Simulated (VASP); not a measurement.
A run of VASP 6.6.1 is set up as follows.

The input INCAR:

```
  PREC = Accurate
  ENCUT = 400
  EDIFF = 1E-6
  ISMEAR = -1
  SIGMA = 0.146
  LREAL = False
  LASPH = True
  NELM = 120
  ALGO = Normal
  ISIF = 2
  LWAVE = False
  LCHARG = False
  GGA = PS
  NBANDS = 98
  GGA_COMPAT = False
```

KPOINTS

```
Automatic mesh
0
Gamma
  2 2 2
```

Contents of POSCAR:

```
Na2S
1.0
    0.0000000000      6.5108649016      6.5108649016
    6.5108649016      0.0000000000      6.5108649016
    6.5108649016      6.5108649016      0.0000000000
S Na
8 16
Direct
    0.0274598694     -0.0075173576      0.0177001830
   -0.0405386234      0.0208040717      0.5202544595
    0.0024754008      0.5174819399     -0.0211696913
   -0.0118353707      0.5442465100      0.4599392777
    0.5238796307     -0.0183214522     -0.0070355476
    0.4661424474      0.0473615264      0.4921886030
    0.5972522942      0.4224546265     -0.0112596408
    0.4691911207      0.5169499062      0.5039990922
    0.1193063459      0.1583986944      0.1468804090
    0.3704447929      0.4166871900      0.3412068955
    0.1000459247      0.1305553890      0.6266367928
    0.3771857560      0.3268895196      0.8811618098
    0.1482538825      0.6018487650      0.1062367305
    0.3678237125      0.9179735089      0.3602572831
    0.1162859330      0.5350751479      0.6491844116
    0.3839519077      0.8782791667      0.8195172348
    0.5960880864      0.1229669195      0.1583803405
    0.8478998694      0.4215480649      0.3714263061
    0.6284211947      0.1193470471      0.6386473322
    0.9230146211      0.3211363669      0.8887595715
    0.5988076944      0.6104122970      0.1369199044
    0.8866182277      0.8802811280      0.3667668637
    0.6235200793      0.6224835043      0.6686523320
    0.8648803324      0.8755113316      0.9026542693
```

Potentials or basis: VASP PAW PBE potentials, release 64 (S, Na_pv).

Command:

```sh
$ cat potpaw_PBE.64/S/POTCAR potpaw_PBE.64/Na_pv/POTCAR > POTCAR
$ mpirun -np 1 vasp_std > vasp.out
```

**Question.** Predict the pressure.

**Answer.** 1.5 GPa.

**Question.** Estimate the largest force.

**Answer.** 2.375 eV/Å.

**Question.** Predict the band gap on the k mesh.

**Answer.** 1.81 eV.

Forces on the atoms (eV/Å):
```
S   -1.036  0.073 -0.289
S   -0.528  0.381  0.961
S    0.063  0.660 -0.426
S   -0.663  0.364 -0.824
S    0.598 -0.167 -0.770
S   -0.127  0.332 -0.138
S    1.649 -1.698 -0.194
S    0.040  0.312  0.169
Na  -0.284  0.055 -0.644
Na  -0.103  0.271 -0.367
Na   0.110 -0.113  0.083
Na   0.219 -0.280  0.826
Na   0.189 -0.179  0.290
Na  -0.309  0.229 -0.930
Na   0.607  0.196  1.198
Na   1.093  0.579 -0.343
Na  -1.041  0.393 -0.088
Na  -0.142 -0.144 -0.421
Na   0.106 -0.711 -0.030
Na   0.271 -0.147  0.353
Na  -0.002  0.106  0.675
Na   0.492 -0.104  0.263
Na  -0.870 -0.504  0.264
Na  -0.330  0.095  0.382
```

Caveat: the structure was generated, so it needn't be the stable form of Na2S; the PAW data sets were made with another functional, which shifts forces and pressure a little.

Cost: the PBEsol single point behind this (24 atoms in its input) took 10 min of wall time on one MPI rank of virtual AMD Turin. The host was shared with other jobs, which can slow a run.
